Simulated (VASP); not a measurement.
# InGaAs in VASP: notebook

The runs below take InGaAs through single point, with PBE+D3(BJ).

Everything below comes from runs of VASP 6.6.1. Logs are shortened: lines on timing, memory, paths and dates and some standing lists are left out, and cuts for length are marked.

## Step 1: The cell of the first run

The cell holds a slab with vacuum, 3 atoms: a = 4.335 Å, b = 4.335 Å, c = 17.670 Å, α = 90.00°, β = 90.00°, γ = 120.00°.

## Step 2: Single point, PBE+D3(BJ), collinear spin

Input file INCAR:

```
PREC = Accurate ; ENCUT = 400
EDIFF = 1E-6 ; ISMEAR = 0
SIGMA = 0.05 ; LREAL = F
LASPH = T ; NELM = 200
ALGO = Normal ; ISIF = 2
LWAVE = F ; LCHARG = F
ISPIN = 2 ; MAGMOM = 0 0 1
LORBIT = 11 ; LDIPOL = T
IDIPOL = 3 ; DIPOL = 0.5 0.5 0.304
GGA = PE ; IVDW = 12
NBANDS = 26 ; GGA_COMPAT = F
NELMDL = -8
```

Input file KPOINTS:

```
regular mesh
0
Gamma
  6 6 1
```

Input file POSCAR:

```
InGaAs
1.0
    4.3353547912      0.0000000000      0.0000000000
   -2.1676773956      3.7545273836      0.0000000000
    0.0000000000      0.0000000000     17.6695326066
In As Ga
1 1 1
Direct
    0.3333333333      0.6666666667      0.2642702957
    0.6666666667      0.3333333333      0.2263783706
    0.7777777778      0.2222222222      0.4221692092
```

Potentials or basis: VASP PAW PBE potentials, release 64 (In_d, As, Ga_d).

Run with:

```console
cat potpaw_PBE.64/In_d/POTCAR potpaw_PBE.64/As/POTCAR potpaw_PBE.64/Ga_d/POTCAR > POTCAR
mpirun -np 1 vasp_std > vasp.out
```

OUTCAR:

```text
PREC = Accurate
   ENCUT = 400
   EDIFF = 1E-6
   ISMEAR = 0
   LREAL = F
   LASPH = T
   NELM = 200
   ISIF = 2
   ISPIN = 2
   LORBIT = 11
   GGA = PE
   IVDW = 12
   NELMDL = -8
 IVDW          = 12

 ion  position               nearest neighbor table
   1  0.333  0.667  0.264-   2 2.59   2 2.59   2 2.59
   2  0.667  0.333  0.226-   1 2.59   1 2.59   1 2.59
   3  0.778  0.222  0.422-

  LATTYP: Found a hexagonal cell.
 ALAT       =     4.3353547912
 C/A-ratio  =     4.0756831811

  Lattice vectors:

 A1 = (   4.3353547912,   0.0000000000,   0.0000000000)
 A2 = (  -2.1676773956,   3.7545273836,   0.0000000000)
 A3 = (   0.0000000000,   0.0000000000,  17.6695326066)

Analysis of symmetry for initial positions (statically):
=====================================================================
 Subroutine PRICEL returns:
 Original cell was already a primitive cell.

 Routine SETGRP: Setting up the symmetry group for a
 hexagonal supercell.

 Subroutine GETGRP returns: Found  2 space group operations
 (whereof  2 operations were pure point group operations)
 out of a pool of 24 trial point group operations.

The static configuration has the point symmetry C_1h.

Analysis of symmetry for dynamics (positions and initial velocities):
=====================================================================
 Subroutine PRICEL returns:
 Original cell was already a primitive cell.

 Routine SETGRP: Setting up the symmetry group for a
 hexagonal supercell.

 Subroutine GETGRP returns: Found  2 space group operations
 (whereof  2 operations were pure point group operations)
 out of a pool of 24 trial point group operations.

The dynamic configuration has the point symmetry C_1h.

Analysis of structural, dynamic, and magnetic symmetry:
=====================================================================
 Subroutine PRICEL returns:
 Original cell was already a primitive cell.

 Routine SETGRP: Setting up the symmetry group for a
 hexagonal supercell.

 Subroutine GETGRP returns: Found  2 space group operations
 (whereof  2 operations were pure point group operations)
 out of a pool of 24 trial point group operations.

The overall configuration has the point symmetry C_1h.

 Subroutine INISYM returns: Found  2 space group operations
 (whereof  2 operations are pure point group operations),
 and found     1 'primitive' translations

----------------------------------------------------------------------------------------

                                     Primitive cell

  volume of cell :     287.6107

  direct lattice vectors                    reciprocal lattice vectors
     4.335354791  0.000000000  0.000000000     0.230661629  0.133172554  0.000000000
    -2.167677396  3.754527384  0.000000000     0.000000000  0.266345108  0.000000000
     0.000000000  0.000000000 17.669532607     0.000000000  0.000000000  0.056594593

  length of vectors
     4.335354791  4.335354791 17.669532607     0.266345108  0.266345108  0.056594593

  position of ions in fractional coordinates (direct lattice)
     0.333333333  0.666666667  0.264270296
     0.666666667  0.333333333  0.226378371
     0.777777778  0.222222222  0.422169209

  ion indices of the primitive-cell ions
   primitive index   ion index
                 1           1
                 2           2
                 3           3

----------------------------------------------------------------------------------------

 KPOINTS: regular mesh

Automatic generation of k-mesh.
 Grid dimensions read from file:
 generate k-points for:    6    6    1

 Generating k-lattice:

  Cartesian coordinates                     Fractional coordinates (reciprocal lattice)
     0.038443605  0.022195426  0.000000000     0.166666667  0.000000000  0.000000000
     0.000000000  0.044390851  0.000000000     0.000000000  0.166666667  0.000000000
     0.000000000  0.000000000  0.056594593     0.000000000  0.000000000  1.000000000

  Length of vectors
     0.044390851  0.044390851  0.056594593

  Shift w.r.t. Gamma in fractional coordinates (k-lattice)
     0.000000000  0.000000000  0.000000000

 Subroutine IBZKPT returns following result:
 ===========================================

 Found     13 irreducible k-points:

 Following reciprocal coordinates:
            Coordinates               Weight
  0.000000  0.000000  0.000000      1.000000
  0.166667  0.000000  0.000000      4.000000
 -0.166667  0.166667  0.000000      2.000000
  0.333333  0.000000  0.000000      4.000000
 -0.333333  0.333333  0.000000      2.000000
  0.500000  0.000000  0.000000      2.000000
  0.500000  0.500000  0.000000      1.000000
  0.166667  0.166667  0.000000      2.000000
 -0.166667  0.333333  0.000000      4.000000
  0.333333  0.166667  0.000000      4.000000
 -0.166667  0.500000  0.000000      4.000000
  0.500000  0.333333  0.000000      4.000000
  0.333333  0.333333  0.000000      2.000000
   k-points           NKPTS =     13   k-points in BZ     NKDIM =     13   number of bands    NBANDS=     26
   number of dos      NEDOS =    301   number of ions     NIONS =      3
   total plane-waves  NPLWV =  94080
   dimension x,y,z NGX =    28 NGY =   28 NGZ =  120
   dimension x,y,z NGXF=    56 NGYF=   56 NGZF=  240
   ions per type =               1   1   1
   NGX,Y,Z   is equivalent  to a cutoff of  10.74, 10.74, 11.29 a.u.
   NGXF,Y,Z  is equivalent  to a cutoff of  21.47, 21.47, 22.58 a.u.
 SYSTEM =  unknown system
   PREC   = accura    normal or accurate (medium, high low for compatibility)
   ISTART =      0    job   : 0-new  1-cont  2-samecut
   ICHARG =      2    charge: 1-file 2-atom 10-const
   ISPIN  =      2    spin polarized calculation?
   LNONCOLLINEAR =      F non collinear calculations
   LSORBIT =      F    spin-orbit coupling
   LASPH  =      T    aspherical Exc in radial PAW
   ENCUT  =  400.0 eV  29.40 Ry    5.42 a.u.   7.07  7.07 28.81*2*pi/ulx,y,z
   NELM   =    200;   NELMIN=  2; NELMDL= -8     # of ELM steps
   EDIFF  = 0.1E-05   stopping-criterion for ELM
   LREAL  =      F    real-space projection
   EDIFFG = 0.1E-04   stopping-criterion for IOM
   NSW    =      0    number of steps for IOM
   IBRION =     -1    ionic relax: 0-MD 1-quasi-New 2-CG
   NFREE  =      0    steps in history (QN), initial steepest desc. (CG)
   ISIF   =      2    stress and relaxation
   ISYM   =      2    0-nonsym 1-usesym 2-fastsym
   POTIM  = 0.5000    time-step for ionic-motion
   TEBEG  =    0.0;   TEEND  =   0.0 temperature during run
   PSTRESS=    0.0 pullay stress
   NELECT =      31.0000    total number of electrons
   NUPDOWN=      -1.0000    fix difference up-down
   EMIN   =  10.00;   EMAX   =-10.00  energy-range for DOS
   EFERMI =   0.00;   METHOD = LEGACY
   ISMEAR =     0;   SIGMA  =   0.05  broadening in eV -4-tet -1-fermi 0-gaus
   EFERMI_NEDOS =   21; number of points for ismear=-14 and -15
   IALGO  =     38    algorithm
   IMIX   =      4    mixing-type and parameters
     AMIX     =   0.40;   BMIX     =  1.00
     AMIX_MAG =   1.60;   BMIX_MAG =  1.00
  volume/ion in A,a.u.               =      95.87       646.96
  Fermi-wavevector in a.u.,A,eV,Ry     =   0.779101  1.472287  8.258713  0.606998
  Thomas-Fermi vector in A             =   1.882135
   LORBIT       =     11    0 simple, 1 ext, 2 COOP (PROOUT), +10 PAW based schemes
   GGA     = PE    functional components
   LHFCALC =     F    Hartree Fock is set to
   AEXX    =    0.0000 exact exchange contribution
   IVDW    =    12    specifies the selected vdW correction
   LEPSILON=     F    determine dielectric tensor
   LRPA    =     F    only Hartree local field effects (RPA)
 spin polarized calculation
 Gauss-broadening in eV      SIGMA  =   0.05
  energy-cutoff  :      400.00
  volume of cell :      287.61
 maximum number of plane-waves:      5247
   NGX = 15   NGY = 15   NGZ = 57

 number of electron      30.9999990 magnetization       0.0003387

 dipolmoment           0.000000      0.000000     -0.111483 electrons x Angstroem

 Free energy of the ion-electron system (eV)
  ---------------------------------------------------
  ext. energy  EPLUGINS =         0.00000000
  ---------------------------------------------------
  free energy    TOTEN  =        -8.84847434 eV

  energy without entropy =       -8.84572196  energy(sigma->0) =       -8.84709815

 E-fermi :  -1.6617     XC(G=0):  -3.5436

 val. band max:       -1.7777007473   @ k =   0.5000   0.3333   0.0000
 cond. band min:      -1.6389517676   @ k =   0.0000   0.0000   0.0000
 fundamental gap:      0.1387489797
 Fermi energy:        -1.6616518770

 spin component 1

 k-point     1 :       0.0000    0.0000    0.0000
  band No.  band energies     occupation
      1     -16.9978      1.00000
      2     -16.9930      1.00000
      3     -16.9718      1.00000
      4     -16.9659      1.00000
      5     -16.9599      1.00000
      6     -16.3317      1.00000
[... 366 lines left out ...]
     25       5.0937      0.00000
     26       5.3020      0.00000
 Fermi energy:        -1.6616518770

 spin component 2

 k-point     1 :       0.0000    0.0000    0.0000
  band No.  band energies     occupation
      1     -16.9978      1.00000
      2     -16.9930      1.00000
      3     -16.9718      1.00000
      4     -16.9659      1.00000
      5     -16.9599      1.00000
      6     -16.3317      1.00000
[... 366 lines left out ...]
     25       5.0857      0.00000
     26       5.2896      0.00000

------------------------ aborting loop because EDIFF is reached ----------------------------------------

 vacuum level on the upper side and lower side of the slab       (xc-potential included)        -0.600         0.598

 Edisp (eV)   -0.60093

 E8    (eV) :    -0.2951

  FORCE on cell =-STRESS in cart. coord.  units (eV):
  Direction    XX          YY          ZZ          XY          YZ          ZX
  --------------------------------------------------------------------------------------
  -------------------------------------------------------------------------------------
  Total      -1.10235    -1.21399    -1.83146    -0.09668     0.31245    -0.54119
  in kB      -6.14082    -6.76271   -10.20242    -0.53857     1.74057    -3.01476
  external pressure =       -7.70 kB  Pullay stress =        0.00 kB

 VOLUME and BASIS-vectors are now :
 -----------------------------------------------------------------------------
  energy-cutoff  :      400.00
  volume of cell :      287.61
      direct lattice vectors                 reciprocal lattice vectors
     4.335354791  0.000000000  0.000000000     0.230661629  0.133172554  0.000000000
    -2.167677396  3.754527384  0.000000000     0.000000000  0.266345108  0.000000000
     0.000000000  0.000000000 17.669532607     0.000000000  0.000000000  0.056594593

 POSITION                                       TOTAL-FORCE (eV/Angst)
 -----------------------------------------------------------------------------------
     -0.00000      2.50302      4.66953         0.002642     -0.001525      0.685737
      2.16768      1.25151      4.00000         0.154677     -0.089303     -0.047254
      2.89024      0.83434      7.45953        -0.157319      0.090828     -0.638484
 -----------------------------------------------------------------------------------
    total drift:                               -0.000531      0.000306      0.000323

  FREE ENERGIE OF THE ION-ELECTRON SYSTEM (eV)
  ---------------------------------------------------
  free  energy   TOTEN  =        -9.4494085524 eV

  energy  without entropy=       -9.4466561674  energy(sigma->0) =       -9.44803236

 vacuum level on the upper side and lower side of the slab         1.756         2.996

 total charge

# of ion       s       p       d       tot
------------------------------------------
    1        0.875   0.673   9.871  11.420
    2        1.250   1.483   0.020   2.752
    3        1.181   0.250   9.918  11.348
--------------------------------------------------
tot          3.306   2.406  19.809  25.521

 magnetization (x)

# of ion       s       p       d       tot
------------------------------------------
    1        0.000   0.000   0.000   0.000
    2        0.000   0.000   0.000   0.000
    3        0.000   0.000   0.000   0.000
--------------------------------------------------
tot          0.000   0.000   0.000   0.000
```

Wall time 9.1 min (1 thread of Intel Xeon 8259CL, shared host); peak memory 0.44 GiB.

Results:

| Item | Value |
| --- | --- |
| Free energy | -9.4494 eV |
| Largest force | 0.686 eV/Å |
| Net moment | 0.00 μB per cell |
| Valence electrons inside the program's atomic spheres | In 11.42; As 2.75; Ga 11.35 |
| Dispersion energy per atom | -0.200 eV |

Forces in eV/Å, atoms in the order of the input:
```
In   0.003 -0.002  0.686
As   0.155 -0.089 -0.047
Ga  -0.157  0.091 -0.638
```

Caveat: spin-orbit coupling is left out, which moves the levels of the heavy elements.

## Step 3: Single point, PBE+D3(BJ), collinear spin

Input file INCAR:

```
PREC = Accurate
ENCUT = 400
EDIFF = 1E-6
ISMEAR = 0
SIGMA = 0.05
LREAL = False
LASPH = True
NELM = 200
ALGO = Normal
ISIF = 2
LWAVE = False
LCHARG = True
ISPIN = 2
MAGMOM = 0 0 1
LORBIT = 11
LDIPOL = True
IDIPOL = 3
DIPOL = 0.5 0.5 0.321
GGA = PE
IVDW = 12
LELF = True
LVHAR = True
LVACPOTAV = True
NBANDS = 26
GGA_COMPAT = False
NELMDL = -8
```

KPOINTS is that of step 2.

POSCAR: that of step 2 with these lines changed.

```diff
@@ -10,2 +10,2 @@
     0.6666666667      0.3333333333      0.2263783706
-    0.7777777778      0.2222222222      0.4221692092
+    0.7777777778      0.2222222222      0.4731043425
```

Potentials or basis: VASP PAW PBE potentials, release 64 (In_d, As, Ga_d).

Run with:

```console
cat potpaw_PBE.64/In_d/POTCAR potpaw_PBE.64/As/POTCAR potpaw_PBE.64/Ga_d/POTCAR > POTCAR
mpirun -np 1 vasp_std > vasp.out
```

Wall time 21 min (1 thread of Intel Xeon 8259CL, shared host); peak memory 0.46 GiB.

Results (log left out):

* Free energy: -8.8804 eV
* Largest force: 0.488 eV/Å
* Net moment: 0.02 μB per cell
* Valence electrons inside the program's atomic spheres: In 11.41; As 2.75; Ga 11.34
* Dispersion energy per atom: -0.180 eV

Forces in eV/Å, atoms in the order of the input:
```
In  -0.017  0.010  0.371
As   0.078 -0.045  0.112
Ga  -0.060  0.035 -0.483
```

Levels at points of the mesh, in eV from the Fermi level:
Spin up:
| k point | band 11 | band 12 | band 13 | band 14 | band 15 | band 16 | band 17 | band 18 | band 19 | band 20 |
| --- | --- | --- | --- | --- | --- | --- | --- | --- | --- | --- |
| (0.00, 0.00, 0.00) | -11.24 | -6.16 | -3.16 | -0.84 | -0.84 | 0.00 | 0.19 | 2.76 | 3.22 | 3.24 |
| (0.50, 0.00, 0.00) | -10.17 | -5.83 | -5.24 | -2.07 | -1.44 | -0.68 | 0.94 | 1.27 | 2.03 | 2.31 |
| (0.50, 0.50, 0.00) | -10.17 | -5.86 | -5.22 | -2.07 | -1.41 | -0.64 | 0.67 | 1.46 | 2.21 | 2.28 |
Spin down:
| k point | band 12 | band 13 | band 14 | band 15 | band 16 | band 17 | band 18 | band 19 |
| --- | --- | --- | --- | --- | --- | --- | --- | --- |
| (0.00, 0.00, 0.00) | -6.15 | -3.16 | -0.84 | -0.84 | 0.01 | 0.20 | 2.77 | 3.24 |
| (0.50, 0.00, 0.00) | -5.83 | -5.22 | -2.07 | -1.44 | -0.66 | 0.94 | 1.28 | 2.03 |
| (0.50, 0.50, 0.00) | -5.86 | -5.21 | -2.07 | -1.41 | -0.62 | 0.67 | 1.47 | 2.22 |

Caveat: spin-orbit coupling is left out, which moves the levels of the heavy elements.
